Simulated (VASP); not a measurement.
CaF2:

```
CELL_PARAMETERS angstrom
3.79892 0.00000 0.00000
0.00000 3.79892 0.00000
0.00000 0.00000 3.06267
ATOMIC_POSITIONS crystal
Ca 0.00000 0.00000 0.50000
F 0.50000 0.00000 0.00000
F 0.00000 0.50000 0.00000
```

Base run:

| Quantity | Value |
| --- | --- |
| Program | VASP 6.6.1 |
| Functional | LDA |
| Potentials or basis | VASP PAW LDA potentials, release 64 (Ca_sv, F) |
| Cutoff | 600 eV |
| k mesh | 7 × 7 × 9 |
| Occupations | fermi-dirac, width 0.05 eV |
| Spin | no spin polarisation |

Its results: band gap on the k mesh 4.94 eV, indirect (least direct gap 5.46 eV); pressure -10.1 GPa.

Question: The run is repeated on the same cell with these changes: functional from LDA to PBEsol; potentials or basis from VASP PAW LDA potentials, release 64 (Ca_sv, F) to VASP PAW PBE potentials, release 64 (Ca_sv, F). What comes out?

Answer: Band gap on the k mesh 5.09 eV, indirect (least direct gap 5.61 eV); pressure -6.1 GPa.

Caveats: the PAW data sets were made with another functional, which shifts forces and pressure a little (some runs).

A k mesh can miss the band edges.

Wall-clock times with 3 atoms in the input: LDA single point, 19 s; PBEsol single point, 23 s. They ran on one MPI rank of AMD EPYC 9R45 (Zen 5). Launch command: `mpirun -np 1 vasp_std > vasp.out`. This isn't a like-for-like benchmark. The hosts were shared, so the times are rough.
